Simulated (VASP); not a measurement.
## WSe2: single point with LDA+U

The system is WSe2.

```
W Se
1.0
     3.76353    0.00000    0.00000
    -1.88176    3.25931    0.00000
     0.00000    0.00000   12.14270
W Se
2 4
Direct
  0.00000 0.00000 0.00000
  0.00000 0.00000 0.50000
  0.33333 0.66667 0.12600
  0.66667 0.33333 0.37400
  0.33333 0.66667 0.62600
  0.66667 0.33333 0.87400
```

```yaml
Program: VASP 6.6.1
Task: single point
Functional: LDA
Potentials_or_basis: VASP PAW LDA potentials, release 64 (W_sv, Se)
Cutoff: 520 eV
k_mesh: 6 × 6 × 2
Occupations: gaussian, width 0.05 eV
Spin: collinear spin
Starting_moments: "[1.58, -1.58, -0.06, 0.06, 0.06, -0.06] μB"
Hubbard_terms: W d U = 2.0 eV
Dipole_correction: no
Further_INCAR_settings: ALGO = Normal; EDIFF = 1e-06; NBANDS = 39
```

```yaml
Pressure: -14.7 GPa
Largest_force: 0.896 eV/Å
Band_gap_on_the_k_mesh: zero (filled and empty bands overlap)
Net_moment: 0.00 μB per cell
Site_moments: W +0.07, -0.07; Se -0.00, +0.00 (each value once) μB
Valence_electrons_inside_the_program's_atomic_spheres: W 11.65; Se 3.80
```

Forces on the atoms (eV/Å):
```
W    0.000  0.000  0.000
W    0.000  0.000  0.000
Se   0.000  0.000 -0.896
Se   0.000  0.000  0.896
Se   0.000  0.000 -0.896
Se   0.000  0.000  0.896
```

Stress tensor (GPa, compression positive):
```
-18.13   0.00   0.00
  0.00 -18.13   0.00
  0.00   0.00  -7.88
```

Levels at points of the mesh, in eV from the Fermi level:
Spin up:
```tsv
k point	band 22	band 23	band 24	band 25	band 26	band 27	band 28	band 29	band 30	band 31
(0.00, 0.00, 0.00)	-0.72	-0.72	-0.67	-0.67	-0.65	-0.65	-0.48	-0.10	0.31	3.01
(0.50, 0.00, 0.00)	-2.21	-1.87	-1.73	-1.09	-0.90	0.40	0.45	0.56	0.75	2.98
(0.00, 0.00, 0.50)	-0.75	-0.75	-0.75	-0.71	-0.71	-0.67	-0.67	0.08	0.34	3.21
(0.50, 0.00, 0.50)	-2.37	-2.04	-2.04	-0.97	-0.90	0.40	0.45	0.56	0.75	3.27
```
Spin down:
| k point | band 22 | band 23 | band 24 | band 25 | band 26 | band 27 | band 28 | band 29 | band 30 | band 31 |
| --- | --- | --- | --- | --- | --- | --- | --- | --- | --- | --- |
| (0.00, 0.00, 0.00) | -0.72 | -0.72 | -0.67 | -0.67 | -0.65 | -0.65 | -0.48 | -0.10 | 0.31 | 3.01 |
| (0.50, 0.00, 0.00) | -2.21 | -1.87 | -1.73 | -1.09 | -0.90 | 0.40 | 0.45 | 0.56 | 0.75 | 2.98 |
| (0.00, 0.00, 0.50) | -0.75 | -0.75 | -0.75 | -0.71 | -0.71 | -0.67 | -0.67 | 0.08 | 0.34 | 3.21 |
| (0.50, 0.00, 0.50) | -2.37 | -2.04 | -2.04 | -0.97 | -0.90 | 0.40 | 0.45 | 0.56 | 0.75 | 3.27 |

Eigenvalues of the final occupation matrices:
```
    site  spin  trace               eigenvalues
site 1 d     1   1.62  0.26 0.26 0.35 0.35 0.39
site 1 d     2   1.55  0.25 0.28 0.28 0.37 0.37
site 2 d     1   1.55  0.25 0.28 0.28 0.37 0.37
site 2 d     2   1.62  0.26 0.26 0.35 0.35 0.39
```

Wall time 4.1 min on 1 thread of Oxide Virtual Turin-like Processor, with other jobs on the host, peak memory 0.25 GiB.

Caveat: the stress differs along the axes, from -18 to -8 GPa; spin-orbit coupling is left out, which moves the levels of the heavy elements.
